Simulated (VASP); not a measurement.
A run of VASP 6.6.1 is set up as follows.

INCAR

```
SYSTEM = MoS2
ALGO = Normal ; EDIFF = 1E-6
ENCUT = 500 ; GGA = PS
GGA_COMPAT = .FALSE. ; ISIF = 2
ISMEAR = 0 ; ISYM = 0
LASPH = .TRUE. ; LCHARG = .FALSE.
LREAL = .FALSE. ; LWAVE = .FALSE.
NBANDS = 20 ; NELM = 120
PREC = Accurate ; SIGMA = 0.02
```

The input KPOINTS:

```
k-points
0
G
  9 4 10
  0 0 0
```

POSCAR

```
MoS2
1.0
    3.1476068041      0.0000000000      0.0000000000
   -1.5738034021      6.4349390669      0.0000000000
    1.5738034021      0.3943384848      2.6700110096
Mo S
1 2
Direct
    0.0000033408      0.0000050112     -0.0000016704
    0.5013758066      0.7520637099      0.7493120967
    0.8320208526      0.2480312788      0.5839895737
```

Potentials or basis: VASP PAW PBE potentials, release 64 (Mo_sv, S).

Run with:

```console
$ cat potpaw_PBE.64/Mo_sv/POTCAR potpaw_PBE.64/S/POTCAR > POTCAR
$ mpirun -np 1 vasp_std > vasp.out
```

Q: Predict the largest force.

A: 0.332 eV/Å.

Q: Estimate the pressure.

A: -1.1 GPa.

Forces on the atoms (eV/Å):
```
Mo   0.000 -0.005 -0.065
S    0.000  0.322  0.077
S    0.000 -0.318 -0.012
```

Caveat: the PAW data sets were made with another functional, which shifts forces and pressure a little; this functional lacks dispersion, which binds layers or chains, so the pressure and a relaxed spacing across them are unreliable.

Timing: the PBEsol single point behind this (3 atoms in its input) took 1.7 min on one MPI rank of Intel Xeon (Emerald Rapids). The host was shared, so the time is rough.
